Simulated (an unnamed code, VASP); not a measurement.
One calculation of Ru19Rh, two programs

```
CELL_PARAMETERS angstrom
5.38044 0.00000 0.00000
-2.69022 4.65960 0.00000
0.00000 0.00000 20.50069
ATOMIC_POSITIONS crystal
Ru 0.16667 0.33333 0.29541
Ru 0.16811 0.83405 0.29576
Ru 0.66595 0.33189 0.29576
Ru 0.66595 0.83405 0.29576
Ru 0.33311 0.16689 0.39498
Ru 0.33311 0.66621 0.39498
Ru 0.83379 0.16689 0.39498
Ru 0.83333 0.66667 0.39605
Ru 0.16815 0.83408 0.50000
Ru 0.66592 0.33185 0.50000
Ru 0.66592 0.83408 0.50000
Ru 0.33311 0.16689 0.60502
Ru 0.33311 0.66621 0.60502
Ru 0.83379 0.16689 0.60502
Ru 0.83333 0.66667 0.60395
Ru 0.16667 0.33333 0.70459
Ru 0.16811 0.83405 0.70424
Ru 0.66595 0.33189 0.70424
Ru 0.66595 0.83405 0.70424
Rh 0.16667 0.33333 0.50000
```

Alike in both runs: functional PBEsol; k mesh 9 × 9 × 1; occupations methfessel-paxton of order 1, width 0.1 eV; no spin polarisation.

The unnamed code relaxed the structure, and its values are those at the end. VASP's run is a single point on that final structure, the one shown.

|  | VASP | unnamed code |
| --- | --- | --- |
| version | VASP 6.6.1 | unnamed code |
| potentials or method | VASP PAW PBE potentials, release 64 (Ru_pv, Rh_pv) | scalar-relativistic, plane waves, PAW |
| plane-wave cutoff (eV) | 400 | 420 |
| valence electrons in the cell | 281 | 321 |

|  | VASP | unnamed code | unnamed code less VASP |
| --- | --- | --- | --- |
| gap on the k mesh at the Fermi level (eV) | none | none | - |
| rms of the force components (eV/Å) | 0.007 | 0.002 | -0.0051 |

VASP's potentials were made for PBE, not for PBEsol, and the unnamed code warns of the same on its side. A gap of «none» marks a metal or a gap that the smearing closes. VASP's potentials hold 281 valence electrons a cell and the unnamed code's 321, so a difference there can come from the potentials and not from the codes. The unnamed code's warnings: vacuum density over bound, xc potential rough in thin density.

Time and hardware:

- unnamed code: 112 s of wall time on 4 threads of an Intel Xeon 6975P-C (Granite Rapids), started by `dft run input.yaml --threads 4 --pin off --max-ram 10240MiB --backend cpu --events-out ev --progress --plain --runs-dir out`.

Each run was timed once on a shared host, so it is rough. The unnamed code's time covers its whole relaxation, of 4 steps. The unnamed code was a development build. These times show the scale of the cost.
